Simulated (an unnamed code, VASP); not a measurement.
**H in VASP and in the unnamed code**

```
H
1.0
    -1.75396    1.75396    2.19381
     1.75396   -1.75396    2.19381
     1.75396    1.75396   -2.19381
H
2
Direct
  0.91347 0.91347 0.00000
  0.08653 0.08653 0.00000
```

Change from the starting cell: z stretched by +0.5 %, x and y held, PAW files.

Alike in both runs: functional PBEsol; k mesh 10 × 10 × 10; no spin polarisation.

The unnamed code relaxed the structure, and its values are those at the end. VASP's run is a single point on that final structure, the one shown.

|  | VASP | unnamed code |
| --- | --- | --- |
| version | VASP 6.6.1 | unnamed code |
| potentials or method | VASP PAW PBE potentials, release 64 (H) | PAW with the unnamed code's default frozen-core files, scalar-relativistic |
| plane-wave cutoff (eV) | 500 | 420 |
| occupations | gaussian, width 0.01 eV | fixed |
| valence electrons in the cell | 2 | 2 |

|  | VASP | unnamed code | unnamed code less VASP |
| --- | --- | --- | --- |
| gap on the k mesh at the Fermi level (eV) | 8.87 | 8.88 | +0.004 |
| pressure (GPa) | -0.2 | 0.0 | +0.21 |
| rms of the force components (eV/Å) | 0.004 | 0.000 | -0.0038 |

VASP's potentials were made for PBE, not for PBEsol.

Time and hardware:

- unnamed code: 2.7 s of wall time on 1 thread of an Arm Neoverse V1, started by `dft run input.yaml --threads 1 --pin off --max-ram 3072MiB --backend cpu --events-out ev --progress --plain --runs-dir out`.

Each time is that of a single run on a host shared with other jobs, which can slow it. The unnamed code's time covers its whole relaxation, of 3 steps. The unnamed code was a development build. These times show the scale of the cost.
